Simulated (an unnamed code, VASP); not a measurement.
# Two plane-wave programs on SiRu

```xyz
2
Lattice="2.8940 0.0000 0.0000 0.0000 2.8940 0.0000 0.0000 0.0000 2.8940" Properties=species:S:1:pos:R:3 pbc="T T T"
Si    1.4470    1.4470    1.4470
Ru    0.0000    0.0000    0.0000
```

Alike in both runs: functional LDA; k mesh 12 × 12 × 12; occupations fermi-dirac, width 0.15 eV; no spin polarisation.

The unnamed code relaxed the structure, and its values are those at the end. VASP's run is a single point on that final structure, the one shown.

|  | VASP | unnamed code |
| --- | --- | --- |
| version | VASP 6.6.1 | unnamed code |
| potentials or method | VASP PAW LDA potentials, release 64 (Si, Ru_pv), cutoff 500 eV | scalar-relativistic, plane waves, PAW |
| valence electrons in the cell | 18 | 20 |

|  | VASP | unnamed code | unnamed code less VASP |
| --- | --- | --- | --- |
| gap on the k mesh at the Fermi level (eV) | none | none | - |
| pressure (GPa) | 0.7 | 0.0 | -0.72 |

The unnamed code warns that its potentials were made for another functional, while VASP's fit it. LDA's correlation is that of Perdew and Zunger in VASP and of Perdew and Wang (1992) in the unnamed code. A gap of «none» marks a metal or a gap that the smearing closes. VASP's potentials hold 18 valence electrons a cell and the unnamed code's 20, so a difference there can come from the potentials and not from the codes.

Run times:

- unnamed code: 3.5 s of wall time on 2 threads of an Intel Xeon at 2.3 GHz, started by `dft run input.yaml --threads 2 --pin off --max-ram 6144MiB --backend cpu --events-out ev --progress --plain --runs-dir out`.

Each time is that of a single run on a shared host, so it is rough. The unnamed code's time covers its whole relaxation, of 4 steps. The unnamed code was a development build.
